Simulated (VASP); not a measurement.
# ZrOs3 (Im-3m) in VASP: single point with LDA

Aim: the single point of ZrOs3 with LDA.

Everything below comes from runs of VASP 6.6.1. Logs are shortened: lines on timing, memory, paths and dates and some standing lists are left out, and cuts for length are marked.

## 1. The cell of the first run

Symmetry: Im-3m, No. 229, cubic system. The conventional cell has a = 4.942 Å, b = 4.942 Å, c = 4.942 Å, α = 90.00°, β = 90.00°, γ = 90.00°. Within 3.3 Å of Zr (site symmetry m-3m) lie 6 Os at 2.47 Å. Os (site symmetry 4/mmm) has 2 Zr at 2.47 Å and 4 Os at 2.47 Å within 3.3 Å.

## 2. Single point, LDA

Contents of INCAR:

```
SYSTEM = ZrOs3
PREC = Accurate
ENCUT = 520
EDIFF = 1E-6
ISMEAR = 0
SIGMA = 0.15
LREAL = .False.
LASPH = .True.
NELM = 80
ALGO = Fast
ISIF = 2
LWAVE = .False.
LCHARG = .False.
GGA = CA
NBANDS = 26
```

Contents of KPOINTS:

```
Automatic mesh
0
Gamma
  14 14 14
  0 0 0
```

Contents of POSCAR:

```
ZrOs3
1.0
    4.1182778121     -0.8236555624     -0.8236555624
   -0.8236555624      4.1182778121     -0.8236555624
   -0.8236555624     -0.8236555624      4.1182778121
Zr Os
1 3
Direct
    0.0000000000      0.0000000000      0.0000000000
    0.5000000000      0.5000000000      0.0000000000
    0.5000000000      0.0000000000      0.5000000000
    0.0000000000      0.5000000000      0.5000000000
```

Potentials or basis: VASP PAW LDA potentials, release 64 (Zr_sv, Os).

The run is started by

```console
$ cat potpaw_LDA.64/Zr_sv/POTCAR potpaw_LDA.64/Os/POTCAR > POTCAR
$ mpirun -np 1 vasp_std > vasp.out
```

OUTCAR:

```text
SYSTEM = ZrOs3
   PREC = Accurate
   ENCUT = 520
   EDIFF = 1E-6
   ISMEAR = 0
   LREAL = .False.
   LASPH = .True.
   NELM = 80
   ISIF = 2
   GGA = CA

 ion  position               nearest neighbor table
   1  0.000  0.000  0.000-   2 2.47   3 2.47   4 2.47   4 2.47   3 2.47   2 2.47   4 3.49   3 3.49
                             2 3.49   3 3.49   4 3.49   2 3.49   4 3.49   3 3.49   2 3.49   2 3.49
   2  0.500  0.500  0.000-   1 2.47   3 2.47   4 2.47   3 2.47   4 2.47   1 2.47   1 3.49   1 3.49
                             1 3.49   1 3.49
   3  0.500  0.000  0.500-   1 2.47   2 2.47   4 2.47   2 2.47   1 2.47   4 2.47   1 3.49   1 3.49
                             1 3.49   1 3.49
   4  0.000  0.500  0.500-   1 2.47   2 2.47   3 2.47   1 2.47   2 2.47   3 2.47   1 3.49   1 3.49
                             1 3.49   1 3.49

  LATTYP: Found a body centered cubic cell.
 ALAT       =     4.9419333745

  Lattice vectors:

 A1 = (   4.1182778121,  -0.8236555624,  -0.8236555624)
 A2 = (  -0.8236555624,   4.1182778121,  -0.8236555624)
 A3 = (  -0.8236555624,  -0.8236555624,   4.1182778121)

Analysis of symmetry for initial positions (statically):
=====================================================================
 Subroutine PRICEL returns:
 Original cell was already a primitive cell.

 Routine SETGRP: Setting up the symmetry group for a
 body centered cubic supercell.

 Subroutine GETGRP returns: Found 48 space group operations
 (whereof 48 operations were pure point group operations)
 out of a pool of 48 trial point group operations.

The static configuration has the point symmetry O_h .

Analysis of symmetry for dynamics (positions and initial velocities):
=====================================================================
 Subroutine PRICEL returns:
 Original cell was already a primitive cell.

 Routine SETGRP: Setting up the symmetry group for a
 body centered cubic supercell.

 Subroutine GETGRP returns: Found 48 space group operations
 (whereof 48 operations were pure point group operations)
 out of a pool of 48 trial point group operations.

The dynamic configuration has the point symmetry O_h .

 Subroutine INISYM returns: Found 48 space group operations
 (whereof 48 operations are pure point group operations),
 and found     1 'primitive' translations

----------------------------------------------------------------------------------------

                                     Primitive cell

  volume of cell :      60.3477

  direct lattice vectors                    reciprocal lattice vectors
     4.118277812 -0.823655562 -0.823655562     0.269799941  0.067449985  0.067449985
    -0.823655562  4.118277812 -0.823655562     0.067449985  0.269799941  0.067449985
    -0.823655562 -0.823655562  4.118277812     0.067449985  0.067449985  0.269799941

  length of vectors
     4.279839846  4.279839846  4.279839846     0.286166052  0.286166052  0.286166052

  position of ions in fractional coordinates (direct lattice)
     0.000000000  0.000000000  0.000000000
     0.500000000  0.500000000  1.000000000
     0.500000000  1.000000000  0.500000000
     1.000000000  0.500000000  0.500000000

  ion indices of the primitive-cell ions
   primitive index   ion index
                 1           1
                 2           2
                 3           3
                 4           4

----------------------------------------------------------------------------------------

 KPOINTS: Automatic mesh

Automatic generation of k-mesh.
 Grid dimensions read from file:
 generate k-points for:   14   14   14

 Generating k-lattice:

  Cartesian coordinates                     Fractional coordinates (reciprocal lattice)
     0.019271424  0.004817856  0.004817856     0.071428571 -0.000000000  0.000000000
     0.004817856  0.019271424  0.004817856    -0.000000000  0.071428571  0.000000000
     0.004817856  0.004817856  0.019271424    -0.000000000 -0.000000000  0.071428571

  Length of vectors
     0.020440432  0.020440432  0.020440432

  Shift w.r.t. Gamma in fractional coordinates (k-lattice)
     0.000000000  0.000000000  0.000000000

 Subroutine IBZKPT returns following result:
 ===========================================

 Found    104 irreducible k-points:

 Following reciprocal coordinates:
            Coordinates               Weight
  0.000000  0.000000  0.000000      1.000000
  0.071429 -0.000000 -0.000000     12.000000
  0.142857 -0.000000 -0.000000     12.000000
  0.214286 -0.000000  0.000000     12.000000
  0.285714 -0.000000  0.000000     12.000000
  0.357143 -0.000000  0.000000     12.000000
[... 16 lines left out ...]
  0.285714  0.285714  0.000000     24.000000
  0.357143  0.285714  0.000000     24.000000
 [... further k-points ...]
   k-points           NKPTS =    104   k-points in BZ     NKDIM =    104   number of bands    NBANDS=     26
   number of dos      NEDOS =    301   number of ions     NIONS =      4
   total plane-waves  NPLWV =  32768
   dimension x,y,z NGX =    32 NGY =   32 NGZ =   32
   dimension x,y,z NGXF=    64 NGYF=   64 NGZF=   64
   ions per type =               1   3
   NGX,Y,Z   is equivalent  to a cutoff of  12.43, 12.43, 12.43 a.u.
   NGXF,Y,Z  is equivalent  to a cutoff of  24.86, 24.86, 24.86 a.u.
 SYSTEM =  ZrOs3
   PREC   = accura    normal or accurate (medium, high low for compatibility)
   ISTART =      0    job   : 0-new  1-cont  2-samecut
   ICHARG =      2    charge: 1-file 2-atom 10-const
   ISPIN  =      1    spin polarized calculation?
   LNONCOLLINEAR =      F non collinear calculations
   LSORBIT =      F    spin-orbit coupling
   LASPH  =      T    aspherical Exc in radial PAW
   ENCUT  =  520.0 eV  38.22 Ry    6.18 a.u.   7.96  7.96  7.96*2*pi/ulx,y,z
   NELM   =     80;   NELMIN=  2; NELMDL= -5     # of ELM steps
   EDIFF  = 0.1E-05   stopping-criterion for ELM
   LREAL  =      F    real-space projection
   EDIFFG = 0.1E-04   stopping-criterion for IOM
   NSW    =      0    number of steps for IOM
   IBRION =     -1    ionic relax: 0-MD 1-quasi-New 2-CG
   NFREE  =      0    steps in history (QN), initial steepest desc. (CG)
   ISIF   =      2    stress and relaxation
   ISYM   =      2    0-nonsym 1-usesym 2-fastsym
   POTIM  = 0.5000    time-step for ionic-motion
   TEBEG  =    0.0;   TEEND  =   0.0 temperature during run
   PSTRESS=    0.0 pullay stress
   NELECT =      36.0000    total number of electrons
   NUPDOWN=      -1.0000    fix difference up-down
   EMIN   =  10.00;   EMAX   =-10.00  energy-range for DOS
   EFERMI =   0.00;   METHOD = LEGACY
   ISMEAR =     0;   SIGMA  =   0.15  broadening in eV -4-tet -1-fermi 0-gaus
   EFERMI_NEDOS =   21; number of points for ismear=-14 and -15
   IALGO  =     68    algorithm
   IMIX   =      4    mixing-type and parameters
     AMIX     =   0.40;   BMIX     =  1.00
     AMIX_MAG =   1.60;   BMIX_MAG =  1.00
  volume/ion in A,a.u.               =      15.09       101.81
  Fermi-wavevector in a.u.,A,eV,Ry     =   1.378126  2.604280 25.840592  1.899230
  Thomas-Fermi vector in A             =   2.503216
   LORBIT       =      0    0 simple, 1 ext, 2 COOP (PROOUT), +10 PAW based schemes
   GGA     = CA    functional components
   LHFCALC =     F    Hartree Fock is set to
   AEXX    =    0.0000 exact exchange contribution
   IVDW    =     0    specifies the selected vdW correction
   LEPSILON=     F    determine dielectric tensor
   LRPA    =     F    only Hartree local field effects (RPA)
 non-spin polarized calculation
 RMM-DIIS sequential band-by-band and
 Gauss-broadening in eV      SIGMA  =   0.15
  energy-cutoff  :      520.00
  volume of cell :       60.35
 maximum number of plane-waves:      1644
   NGX = 15   NGY = 15   NGZ = 15

 number of electron      35.9999997 magnetization

 Free energy of the ion-electron system (eV)
  ---------------------------------------------------
  ext. energy  EPLUGINS =         0.00000000
  ---------------------------------------------------
  free energy    TOTEN  =       -42.56308119 eV

  energy without entropy =      -42.52237271  energy(sigma->0) =      -42.54272695

 E-fermi :   9.9049     XC(G=0): -13.5138

 val. band max:        9.8967995864   @ k =  -0.4286  -0.4286   0.0714
 cond. band min:       9.9074606477   @ k =  -0.4286   0.5000   0.3571
 fundamental gap:      0.0106610613
 Fermi energy:         9.9048785638

 k-point     1 :       0.0000    0.0000    0.0000
  band No.  band energies     occupation
      1     -38.1403      2.00000
      2     -16.4887      2.00000
      3     -16.4887      2.00000
      4     -16.4887      2.00000
      5       0.5944      2.00000
      6       2.5330      2.00000
[... 18 lines left out ...]
     25      15.3099      0.00000
     26      15.5666      0.00000

 k-point     2 :       0.0714   -0.0000   -0.0000
  band No.  band energies     occupation
      1     -38.1387      2.00000
      2     -16.5009      2.00000
      3     -16.4984      2.00000
      4     -16.4902      2.00000
      5       0.6917      2.00000
      6       2.5953      2.00000
[... 18 lines left out ...]
     25      15.5441      0.00000
     26      16.4907      0.00000

 k-point     3 :       0.1429   -0.0000   -0.0000
  band No.  band energies     occupation
      1     -38.1342      2.00000
      2     -16.5350      2.00000
      3     -16.5254      2.00000
      4     -16.4943      2.00000
      5       0.9742      2.00000
      6       2.7810      2.00000
[... 18 lines left out ...]
     25      15.8090      0.00000
     26      16.1209      0.00000

 k-point     4 :       0.2143   -0.0000    0.0000
  band No.  band energies     occupation
      1     -38.1278      2.00000
      2     -16.5836      2.00000
      3     -16.5642      2.00000
      4     -16.5003      2.00000
      5       1.4121      2.00000
      6       3.0818      2.00000
[... 18 lines left out ...]
     25      14.9089      0.00000
     26      15.3113      0.00000
[... 496 lines left out ...]
      1     -38.1056      2.00000
      2     -16.7048      2.00000
      3     -16.6641      2.00000
      4     -16.5927      2.00000
      5       3.6657      2.00000
      6       4.5172      2.00000
[... 18 lines left out ...]
     25      13.3139      0.00000
     26      13.5207      0.00000

 k-point    23 :       0.2857    0.2857    0.0000
  band No.  band energies     occupation
      1     -38.1053      2.00000
      2     -16.7007      2.00000
      3     -16.6377      2.00000
      4     -16.6283      2.00000
      5       3.8091      2.00000
      6       4.5062      2.00000
[... 18 lines left out ...]
     25      13.2808      0.00000
     26      13.9912      0.00000

 k-point    24 :       0.3571    0.2857    0.0000
  band No.  band energies     occupation
      1     -38.1043      2.00000
      2     -16.6843      2.00000
      3     -16.6643      2.00000
      4     -16.6322      2.00000
      5       4.1184      2.00000
      6       4.5468      2.00000
[... 18 lines left out ...]
     25      13.3377      0.00000
     26      13.3784      0.00000

 [... further k-points ...]
[... 5 lines left out ...]
  --------------------------------------------------------------------------------------
  -------------------------------------------------------------------------------------
  Total       16.1182839     16.1182839     16.1182839      0.0000000      0.0000000      0.0000000
  in kB      427.9260454    427.9260454    427.9260454      0.0000000      0.0000000      0.0000000
  external PRESSURE =     427.9260454 kB  Pullay stress =       0.0000000 kB

 VOLUME and BASIS-vectors are now :
 -----------------------------------------------------------------------------
  energy-cutoff  :      520.00
  volume of cell :       60.35
      direct lattice vectors                 reciprocal lattice vectors
     4.118277812 -0.823655562 -0.823655562     0.269799941  0.067449985  0.067449985
    -0.823655562  4.118277812 -0.823655562     0.067449985  0.269799941  0.067449985
    -0.823655562 -0.823655562  4.118277812     0.067449985  0.067449985  0.269799941

 POSITION                                       TOTAL-FORCE (eV/Angst)
 -----------------------------------------------------------------------------------
      0.00000      0.00000      0.00000         0.000000      0.000000     -0.000000
      1.64731      1.64731     -0.82366         0.000000     -0.000000      0.000000
      1.64731     -0.82366      1.64731        -0.000000      0.000000     -0.000000
     -0.82366      1.64731      1.64731         0.000000     -0.000000      0.000000
 -----------------------------------------------------------------------------------
    total drift:                                0.000000     -0.000000     -0.000000

  FREE ENERGIE OF THE ION-ELECTRON SYSTEM (eV)
  ---------------------------------------------------
  free  energy   TOTEN  =       -42.5630811883 eV

  energy  without entropy=      -42.5223727101  energy(sigma->0) =      -42.54272695
```

Run time: 1.8 min. Hardware: 1 thread of AMD EPYC 9R45 (Zen 5), shared host; peak memory 0.24 GiB.

What came out:

```
Free energy            : -42.5631 eV
Pressure               : 42.8 GPa
Band gap on the k mesh : zero (bands 18 and 19 overlap by 1.85 eV)
```

Levels at points of the mesh, in eV from the Fermi level:
| k point | band 16 | band 17 | band 18 | band 19 | band 20 | band 21 |
| --- | --- | --- | --- | --- | --- | --- |
| (0.00, 0.00, 0.00) | -0.26 | 1.03 | 1.03 | 1.03 | 4.64 | 4.64 |
| (0.50, 0.00, 0.00) | -1.85 | -1.39 | -0.70 | 0.30 | 0.74 | 1.11 |
| (0.50, 0.50, 0.50) | -1.03 | -0.46 | -0.46 | -0.46 | 0.45 | 0.45 |

Caveat: the cell stands under pressure; spin-orbit coupling is left out, which moves the levels of the heavy elements.
